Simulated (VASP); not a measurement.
# TaN (Cm) in VASP: a series of runs, part 2 of 2

VASP 6.6.1. Earlier steps stand in the parts before.

### 3 Single point, PBEsol

INCAR reads:

```
SYSTEM = TaN
PREC     = Accurate       ! precision mode
ENCUT    = 520            ! plane-wave cutoff, eV
EDIFF    = 1E-6           ! SCF threshold, eV
ISMEAR   = 0              ! smearing method
SIGMA    = 0.15           ! smearing width, eV
LREAL    = .False.        ! projectors in reciprocal space
LASPH    = .True.         ! aspherical terms in the spheres
NELM     = 60             ! most SCF steps
ALGO     = Normal         ! electronic algorithm
ISIF     = 2              ! what is computed and relaxed
LWAVE    = .False.        ! write WAVECAR
LCHARG   = .False.        ! write CHGCAR
GGA      = PS             ! functional
NBANDS   = 15             ! bands
```

KPOINTS reads:

```
Automatic mesh
0
Gamma
  18 18 16
  0 0 0
```

POSCAR reads:

```
TaN
1.0
    2.9379988584      0.0000000000      0.0000000000
   -1.4689994292      2.5443816477      0.0000000000
    0.0000000000      0.0000000000      2.8830000000
Ta N
1 1
Direct
    0.3445640987      0.6891281975      0.5168461481
    0.0000000000      0.0000000000      0.0000000000
```

Potentials or basis: VASP PAW PBE potentials, release 64 (Ta_pv, N).

Started as:

```bash
cat potpaw_PBE.64/Ta_pv/POTCAR potpaw_PBE.64/N/POTCAR > POTCAR
mpirun -np 1 vasp_std > vasp.out
```

OUTCAR:

```text
SYSTEM = TaN
   PREC = Accurate
   ENCUT = 520
   EDIFF = 1E-6
   ISMEAR = 0
   LREAL = .False.
   LASPH = .True.
   NELM = 60
   ISIF = 2
   GGA = PS

 ion  position               nearest neighbor table
   1  0.345  0.689  0.517-   2 2.17   2 2.17   2 2.24   2 2.24   2 2.24   2 2.30
   2  0.000  0.000  0.000-   1 2.17   1 2.17   1 2.24   1 2.24   1 2.24   1 2.30

  LATTYP: Found a hexagonal cell.
 ALAT       =     2.9379988584
 C/A-ratio  =     0.9812801635

  Lattice vectors:

 A1 = (   2.9379988584,   0.0000000000,   0.0000000000)
 A2 = (  -1.4689994292,   2.5443816477,   0.0000000000)
 A3 = (   0.0000000000,   0.0000000000,   2.8830000000)

Analysis of symmetry for initial positions (statically):
=====================================================================
 Subroutine PRICEL returns:
 Original cell was already a primitive cell.

 Routine SETGRP: Setting up the symmetry group for a
 hexagonal supercell.

 Subroutine GETGRP returns: Found  2 space group operations
 (whereof  2 operations were pure point group operations)
 out of a pool of 24 trial point group operations.

The static configuration has the point symmetry C_1h.

Analysis of symmetry for dynamics (positions and initial velocities):
=====================================================================
 Subroutine PRICEL returns:
 Original cell was already a primitive cell.

 Routine SETGRP: Setting up the symmetry group for a
 hexagonal supercell.

 Subroutine GETGRP returns: Found  2 space group operations
 (whereof  2 operations were pure point group operations)
 out of a pool of 24 trial point group operations.

The dynamic configuration has the point symmetry C_1h.

 Subroutine INISYM returns: Found  2 space group operations
 (whereof  2 operations are pure point group operations),
 and found     1 'primitive' translations

----------------------------------------------------------------------------------------

                                     Primitive cell

  volume of cell :      21.5516

  direct lattice vectors                    reciprocal lattice vectors
     2.937998858  0.000000000  0.000000000     0.340367729  0.196511400  0.000000000
    -1.468999429  2.544381648  0.000000000     0.000000000  0.393022800  0.000000000
     0.000000000  0.000000000  2.883000000     0.000000000  0.000000000  0.346860909

  length of vectors
     2.937998858  2.937998858  2.883000000     0.393022800  0.393022800  0.346860909

  position of ions in fractional coordinates (direct lattice)
     0.344564099  0.689128197  0.516846148
     0.000000000  0.000000000  0.000000000

  ion indices of the primitive-cell ions
   primitive index   ion index
                 1           1
                 2           2

----------------------------------------------------------------------------------------

 KPOINTS: Automatic mesh

Automatic generation of k-mesh.
 Grid dimensions read from file:
 generate k-points for:   18   18   16

 Generating k-lattice:

  Cartesian coordinates                     Fractional coordinates (reciprocal lattice)
     0.018909318  0.010917300  0.000000000     0.055555556 -0.000000000  0.000000000
     0.000000000  0.021834600  0.000000000     0.000000000  0.055555556  0.000000000
     0.000000000  0.000000000  0.021678807     0.000000000  0.000000000  0.062500000

  Length of vectors
     0.021834600  0.021834600  0.021678807

  Shift w.r.t. Gamma in fractional coordinates (k-lattice)
     0.000000000  0.000000000  0.000000000

 Subroutine IBZKPT returns following result:
 ===========================================

 Found   1379 irreducible k-points:

 Following reciprocal coordinates:
            Coordinates               Weight
  0.000000  0.000000  0.000000      1.000000
  0.055556  0.000000  0.000000      4.000000
  0.000000  0.055556  0.000000      2.000000
  0.111111  0.000000  0.000000      4.000000
  0.000000  0.111111  0.000000      2.000000
  0.166667  0.000000  0.000000      4.000000
[... 16 lines left out ...]
 -0.055556  0.166667  0.000000      4.000000
 -0.166667  0.111111  0.000000      4.000000
 [... further k-points ...]
   k-points           NKPTS =   1379   k-points in BZ     NKDIM =   1379   number of bands    NBANDS=     15
   number of dos      NEDOS =    301   number of ions     NIONS =      2
   total plane-waves  NPLWV =  13824
   dimension x,y,z NGX =    24 NGY =   24 NGZ =   24
   dimension x,y,z NGXF=    48 NGYF=   48 NGZF=   48
   ions per type =               1   1
   NGX,Y,Z   is equivalent  to a cutoff of  13.58, 13.58, 13.84 a.u.
   NGXF,Y,Z  is equivalent  to a cutoff of  27.16, 27.16, 27.68 a.u.
 SYSTEM =  TaN
   PREC   = accura    normal or accurate (medium, high low for compatibility)
   ISTART =      0    job   : 0-new  1-cont  2-samecut
   ICHARG =      2    charge: 1-file 2-atom 10-const
   ISPIN  =      1    spin polarized calculation?
   LNONCOLLINEAR =      F non collinear calculations
   LSORBIT =      F    spin-orbit coupling
   LASPH  =      T    aspherical Exc in radial PAW
   ENCUT  =  520.0 eV  38.22 Ry    6.18 a.u.   5.46  5.46  5.36*2*pi/ulx,y,z
   NELM   =     60;   NELMIN=  2; NELMDL= -5     # of ELM steps
   EDIFF  = 0.1E-05   stopping-criterion for ELM
   LREAL  =      F    real-space projection
   EDIFFG = 0.1E-04   stopping-criterion for IOM
   NSW    =      0    number of steps for IOM
   IBRION =     -1    ionic relax: 0-MD 1-quasi-New 2-CG
   NFREE  =      0    steps in history (QN), initial steepest desc. (CG)
   ISIF   =      2    stress and relaxation
   ISYM   =      2    0-nonsym 1-usesym 2-fastsym
   POTIM  = 0.5000    time-step for ionic-motion
   TEBEG  =    0.0;   TEEND  =   0.0 temperature during run
   PSTRESS=    0.0 pullay stress
   NELECT =      16.0000    total number of electrons
   NUPDOWN=      -1.0000    fix difference up-down
   EMIN   =  10.00;   EMAX   =-10.00  energy-range for DOS
   EFERMI =   0.00;   METHOD = LEGACY
   ISMEAR =     0;   SIGMA  =   0.15  broadening in eV -4-tet -1-fermi 0-gaus
   EFERMI_NEDOS =   21; number of points for ismear=-14 and -15
   IALGO  =     38    algorithm
   IMIX   =      4    mixing-type and parameters
     AMIX     =   0.40;   BMIX     =  1.00
     AMIX_MAG =   1.60;   BMIX_MAG =  1.00
  volume/ion in A,a.u.               =      10.78        72.72
  Fermi-wavevector in a.u.,A,eV,Ry     =   1.482366  2.801265 29.897546  2.197408
  Thomas-Fermi vector in A             =   2.596161
   LORBIT       =      0    0 simple, 1 ext, 2 COOP (PROOUT), +10 PAW based schemes
   GGA     = PS    functional components
   LHFCALC =     F    Hartree Fock is set to
   AEXX    =    0.0000 exact exchange contribution
   IVDW    =     0    specifies the selected vdW correction
   LEPSILON=     F    determine dielectric tensor
   LRPA    =     F    only Hartree local field effects (RPA)
 non-spin polarized calculation
 Gauss-broadening in eV      SIGMA  =   0.15
  energy-cutoff  :      520.00
  volume of cell :       21.55
 maximum number of plane-waves:       605
 NGX is ok and might be reduce to    24

 number of electron      15.9999999 magnetization

 Free energy of the ion-electron system (eV)
  ---------------------------------------------------
  ext. energy  EPLUGINS =         0.00000000
  ---------------------------------------------------
  free energy    TOTEN  =       -23.76565700 eV

  energy without entropy =      -23.76492850  energy(sigma->0) =      -23.76529275

 E-fermi :   8.0666     XC(G=0): -13.5029

 val. band max:        8.0550878223   @ k =   0.0000   0.0556   0.3125
 cond. band min:       8.0872662379   @ k =   0.0556   0.0000   0.5000
 fundamental gap:      0.0321784156
 Fermi energy:         8.0666068687

 k-point     1 :       0.0000    0.0000    0.0000
  band No.  band energies     occupation
      1     -26.6837      2.00000
      2     -26.4196      2.00000
      3     -26.4162      2.00000
      4      -9.6445      2.00000
      5       3.4041      2.00000
      6       3.5811      2.00000
      7       3.8218      2.00000
      8       5.2893      2.00000
      9      10.2308      0.00000
     10      11.3703      0.00000
     11      11.9179      0.00000
     12      12.0840      0.00000
     13      12.2600      0.00000
     14      21.0485      0.00000
[... 401 lines left out ...]
      2     -26.6362      2.00000
      3     -26.4695      2.00000
      4      -9.1978      2.00000
      5       2.4208      2.00000
      6       3.7399      2.00000
      7       4.2441      2.00000
      8       4.8063      2.00000
      9      10.5672      0.00000
     10      11.5295      0.00000
     11      11.8409      0.00000
     12      12.2821      0.00000
     13      12.7243      0.00000
     14      21.2129      0.00000
     15      21.5394      0.00000

 [... further k-points ...]
[... 5 lines left out ...]
  --------------------------------------------------------------------------------------
  -------------------------------------------------------------------------------------
  Total       -0.3605960     -0.5322490     -0.3772006      0.0000000      0.1275117      0.0000000
  in kB      -26.8072901    -39.5682533    -28.0417049      0.0000000      9.4794280      0.0000000
  external PRESSURE =     -31.4724161 kB  Pullay stress =       0.0000000 kB

 VOLUME and BASIS-vectors are now :
 -----------------------------------------------------------------------------
  energy-cutoff  :      520.00
  volume of cell :       21.55
      direct lattice vectors                 reciprocal lattice vectors
     2.937998858  0.000000000  0.000000000     0.340367729  0.196511400  0.000000000
    -1.468999429  2.544381648  0.000000000     0.000000000  0.393022800  0.000000000
     0.000000000  0.000000000  2.883000000     0.000000000  0.000000000  0.346860909

 POSITION                                       TOTAL-FORCE (eV/Angst)
 -----------------------------------------------------------------------------------
     -0.00000      1.75341      1.49007         0.000000     -0.724008     -0.685206
      0.00000      0.00000      0.00000        -0.000000      0.724008      0.685206
 -----------------------------------------------------------------------------------
    total drift:                               -0.000000     -0.000003     -0.000021

  FREE ENERGIE OF THE ION-ELECTRON SYSTEM (eV)
  ---------------------------------------------------
  free  energy   TOTEN  =       -23.7656569958 eV

  energy  without entropy=      -23.7649284951  energy(sigma->0) =      -23.76529275
```

It took 4.7 min on 1 thread of Intel Xeon Platinum 8259CL at 2.50GHz (Skylake/Cascade Lake), shared host; peak memory 0.53 GiB.

Results:

- Free energy: -23.7657 eV
- Pressure: -3.1 GPa
- Largest force: 0.997 eV/Å
- Band gap on the k mesh: zero (bands 8 and 9 overlap by 0.30 eV)

Forces in eV/Å, atoms in the order of the input:
```
Ta   0.000 -0.724 -0.685
N    0.000  0.724  0.685
```

Caveat: the cell differs from its parent crystal (all Ta atoms moved -0.075 Å, as atom 1 towards its neighbour atom 2 (N) at 2.226 Å); the cell stands under tension; the PAW data sets were made with another functional, which shifts forces and pressure a little; spin-orbit coupling is left out, which moves the levels of the heavy elements.

### 4 Single point, PBEsol

INCAR reads:

```
SYSTEM = TaN
  PREC = Accurate
  ENCUT = 520
  EDIFF = 1E-7
  ISMEAR = 0
  SIGMA = 0.15
  LREAL = .False.
  LASPH = .True.
  NELM = 60
  ALGO = Normal
  ISIF = 2
  LWAVE = .False.
  LCHARG = .False.
  GGA = PS
  NBANDS = 15
```

KPOINTS is that of step 3.

Changes to POSCAR since step 3:

```diff
@@ -8,3 +8,3 @@
 Direct
-    0.3445640987      0.6891281975      0.5168461481
+    0.3258461564      0.6516923128      0.4887692346
     0.0000000000      0.0000000000      0.0000000000
```

Started as:

```bash
cat potpaw_PBE.64/Ta_pv/POTCAR potpaw_PBE.64/N/POTCAR > POTCAR
mpirun -np 1 vasp_std > vasp.out
```

Wall time 5.1 min (1 thread of Intel Xeon Platinum 8259CL at 2.50GHz (Skylake/Cascade Lake), shared host); peak memory 0.53 GiB.

It converged, with:

- Free energy: -23.7861 eV
- Pressure: -3.7 GPa
- Largest force: 0.681 eV/Å
- Band gap on the k mesh: zero (bands 8 and 9 overlap by 0.32 eV)

Forces in eV/Å, atoms in the order of the input:
```
Ta   0.000  0.508  0.453
N    0.000 -0.508 -0.453
```

Stress tensor (GPa, compression positive):
```
-4.32  0.00  0.00
 0.00 -3.14  0.47
 0.00  0.47 -3.51
```

Levels at points of the mesh, in eV from the Fermi level:
```csv
k point,band 4,band 5,band 6,band 7,band 8,band 9,band 10,band 11,band 12,band 13
"(0.00, 0.00, 0.00)",-17.70,-4.58,-4.53,-4.20,-2.83,2.20,3.47,3.76,4.02,4.10
"(0.50, 0.00, 0.00)",-15.41,-8.23,-5.11,-3.61,-3.00,3.00,4.08,5.08,5.36,7.50
"(0.00, 0.50, 0.00)",-15.30,-8.38,-5.28,-3.47,-3.11,3.05,4.05,5.30,5.49,7.48
"(0.00, 0.00, 0.50)",-15.01,-9.35,-3.93,-3.51,-0.08,-0.07,2.50,3.02,3.67,8.17
"(0.50, 0.00, 0.50)",-15.64,-7.36,-6.22,-5.70,-0.24,4.15,5.39,6.10,7.21,10.05
"(0.00, 0.50, 0.50)",-15.77,-7.22,-6.05,-5.58,-0.46,4.21,5.40,6.12,6.97,10.41
```

Caveat: the cell differs from its parent crystal (all Ta atoms moved +0.050 Å, as atom 1 towards its neighbour atom 2 (N) at 2.226 Å); the cell stands under tension; the PAW data sets were made with another functional, which shifts forces and pressure a little; spin-orbit coupling is left out, which moves the levels of the heavy elements.

### 5 Single point, PBEsol

INCAR reads:

```
SYSTEM = TaN
ALGO = Normal ; EDIFF = 1E-7
ENCUT = 520 ; GGA = PS
ISIF = 2 ; ISMEAR = 0
LASPH = .TRUE. ; LCHARG = .FALSE.
LREAL = .FALSE. ; LWAVE = .FALSE.
NBANDS = 15 ; NELM = 80
PREC = Accurate ; SIGMA = 0.15
```

KPOINTS reads:

```
k-points
0
G
  18 18 16
  0 0 0
```

Changes to POSCAR since step 4:

```diff
@@ -8,3 +8,3 @@
 Direct
-    0.3258461564      0.6516923128      0.4887692346
+    0.3370769218      0.6741538436      0.5056153827
     0.0000000000      0.0000000000      0.0000000000
```

Started as:

```bash
cat potpaw_PBE.64/Ta_pv/POTCAR potpaw_PBE.64/N/POTCAR > POTCAR
mpirun -np 1 vasp_std > vasp.out
```

It took 4.2 min on 1 thread of Intel Xeon Platinum 8259CL at 2.50GHz (Skylake/Cascade Lake), shared host; peak memory 0.54 GiB.

The run converged. Its results:

- Free energy: -23.7989 eV
- Pressure: -4.0 GPa
- Largest force: 0.333 eV/Å
- Band gap on the k mesh: zero (bands 8 and 9 overlap by 0.38 eV)

Forces on the atoms (eV/Å):
```
Ta   0.000 -0.246 -0.225
N    0.000  0.246  0.225
```

Stress tensor (GPa, compression positive):
```
-3.76  0.00  0.00
 0.00 -4.21  0.11
 0.00  0.11 -3.96
```

Levels at points of the mesh, in eV from the Fermi level:
| k point | band 6 | band 7 | band 8 | band 9 | band 10 | band 11 |
| --- | --- | --- | --- | --- | --- | --- |
| (0.00, 0.00, 0.00) | -4.51 | -4.20 | -2.86 | 2.24 | 3.54 | 3.72 |
| (0.50, 0.00, 0.00) | -5.19 | -3.51 | -3.08 | 3.02 | 4.07 | 5.31 |
| (0.00, 0.50, 0.00) | -5.11 | -3.46 | -3.15 | 3.01 | 4.09 | 5.09 |
| (0.00, 0.00, 0.50) | -3.82 | -3.61 | -0.08 | -0.06 | 2.48 | 3.17 |
| (0.50, 0.00, 0.50) | -6.14 | -5.64 | -0.35 | 4.19 | 5.39 | 6.11 |
| (0.00, 0.50, 0.50) | -6.22 | -5.71 | -0.24 | 4.18 | 5.39 | 6.10 |

Caveat: the cell differs from its parent crystal (all Ta atoms moved -0.025 Å, as atom 1 towards its neighbour atom 2 (N) at 2.226 Å); the cell stands under tension; the PAW data sets were made with another functional, which shifts forces and pressure a little; spin-orbit coupling is left out, which moves the levels of the heavy elements.

### 6 Overview

| cell | gap on the mesh (eV) | pressure (GPa) | largest force (eV/Å) |
| --- | --- | --- | --- |
| as given, atomic positions A | none | -2.3 | 1.40 |
| as given, atomic positions B | none | -3.1 | 1.00 |
| as given, atomic positions C | none | -3.7 | 0.68 |
| as given, atomic positions D | none | -4.0 | 0.33 |

Alike in all rows: task single point; level PBEsol; potentials or basis VASP PAW PBE potentials, release 64 (Ta_pv, N); no spin polarisation; k mesh 18 × 18 × 16; cutoff (eV) 520; smearing gaussian 0.15 eV.

Caveats: the PAW data sets were made with another functional, which shifts forces and pressure a little; spin-orbit coupling is left out, which moves the levels of the heavy elements; the cell stands under tension (at least some runs).

Absolute energies hang on the potentials; compare differences alone.

The gap in the log of VASP goes by the Fermi energy; the results here count the filled bands.